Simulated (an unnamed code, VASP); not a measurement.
**Two plane-wave programs on Nb3H**

Contents of INCAR:

```
  ALGO = Normal
  DIPOL = 0.5 0.5 0.348
  EDIFF = 1E-6
  ENCUT = 520
  IDIPOL = 3
  ISIF = 2
  ISMEAR = 0
  ISPIN = 2
  LASPH = True
  LCHARG = False
  LDIPOL = True
  LMAXMIX = 4
  LORBIT = 11
  LREAL = False
  LWAVE = False
  MAGMOM = 0 0 0 1
  NBANDS = 32
  NELM = 150
  PREC = Accurate
  SIGMA = 0.1
```

File KPOINTS:

```
k-points
0
Gamma
  9 9 1
```

File POSCAR:

```
Nb3H
1.0
    2.9270177637      0.0000000000      0.0000000000
    0.0000000000      2.9270177637      0.0000000000
    0.0000000000      0.0000000000     21.1957939222
Nb H
3 1
Direct
    0.5000000000      0.5000000000      0.1887166867
    0.0000000000      0.0000000000      0.2876907936
    0.5000000000      0.5000000000      0.3866707684
    0.5000000000      0.8333333333      0.5286800751
```

Input for the unnamed code:

```yaml
crystal:
  lattice:
    - [2.9270177637, 0.0, 0.0]
    - [0.0, 2.9270177637, 0.0]
    - [0.0, 0.0, 21.1957939222]
  atoms:
    - { symbol: Nb, position: [0.5, 0.5, 0.1887166867] }
    - { symbol: Nb, position: [0.0, 0.0, 0.2876907936] }
    - { symbol: Nb, position: [0.5, 0.5, 0.3866707684] }
    - { symbol: H, position: [0.5, 0.8333333333, 0.5286800751], spin: 1.0 }
basis:
  ecutwfc: 420
kpoints:
  mp_grid: { grid: [9, 9, 1] }
hamiltonian:
  xc: lda
scf:
  occupations: { method: gaussian, width: 0.1 }
output:
  forces: true
  eigenvalues: true
  populations: true
  write_density: true
  write_potential: true
  elf: true
  volumetric_format: npy
magnetization:
  spin_polarized: true
efield:
  axis: 3
  dipole_correction: true
  ramp_width: 0.04
```

Alike in both runs: task single point; functional LDA; k mesh 9 × 9 × 1; occupations gaussian, width 0.1 eV; collinear spin.

```csv
,VASP,unnamed code
version,VASP 6.6.1,unnamed code
potentials or method,"VASP PAW LDA potentials, release 64 (Nb_sv, H)","scalar-relativistic, plane waves, PAW"
plane-wave cutoff (eV),520,420
valence electrons in the cell,40,40
```

VASP gave:

* gap on the k mesh at the Fermi level (eV): none
* rms of the force components (eV/Å): 0.460
* net moment per atom (μB): 0.08
* size of the moment on the site where the two differ most (μB): 0.20

Question: Which values does the unnamed code return?

Answer: gap on the k mesh at the Fermi level (eV): none; rms of the force components (eV/Å): 0.446; net moment per atom (μB): 0.08; size of the moment on the site where the two differ most (μB): 0.49.

LDA's correlation is that of Perdew and Zunger in VASP and of Perdew and Wang (1992) in the unnamed code. Site moments also hang on the region over which each program counts them. Atom by atom the forces differ by 0.014 eV/Å (rms over components). A gap of «none» marks a metal or a gap that the smearing closes. The unnamed code's warnings: xc potential rough in thin density.

Cost of the runs:

- unnamed code: 51 s of wall time on 1 thread of an Intel Xeon Platinum 8259CL (Skylake/Cascade Lake), started by `dft run input.yaml --threads 1 --pin off --max-ram 3072MiB --backend cpu --events-out ev --progress --plain --runs-dir out`.

Each run was timed once on a host shared with other jobs, which can slow it. A run may also have computed things that aren't shown. The unnamed code was a development build.
